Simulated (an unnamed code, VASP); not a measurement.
# Two plane-wave programs on CO

```
C O
1.0
    15.00000    0.00000    0.00000
     0.00000   15.50000    0.00000
     0.00000    0.00000   16.00000
C O
1 1
Direct
  0.50183 0.49903 0.46458
  0.49817 0.50097 0.53542
```

Alike in both runs: functional PBE; dispersion D3(BJ); k mesh 1 × 1 × 1; occupations gaussian, width 0.005 eV; no spin polarisation.

The unnamed code relaxed the structure, and its values are those at the end. VASP's run is a single point on that final structure, the one shown.

|  | VASP | unnamed code |
| --- | --- | --- |
| version | VASP 6.6.1 | unnamed code |
| potentials or method | VASP PAW PBE potentials, release 64 (C_h, O_h) | scalar-relativistic, plane waves, PAW |
| plane-wave cutoff (eV) | 1000 | 420 |
| valence electrons in the cell | 10 | 10 |

```tsv
	VASP	unnamed code	unnamed code less VASP
gap on the k mesh at the Fermi level (eV)	6.98	6.97	-0.011
rms of the force components (eV/Å)	0.024	0.002	-0.0219
```

Cost of the runs:

- unnamed code: 31 s of wall time on 1 thread of an Intel Xeon 6975P-C (Granite Rapids), started by `dft run input.yaml --threads 1 --pin off --max-ram 2560MiB --backend cpu --events-out ev --progress --plain --runs-dir out`.

Each time is that of a single run on a host shared with other jobs, which can slow it. The unnamed code's time covers its whole relaxation, of 4 steps. The unnamed code was a development build. These times show the scale of the cost.
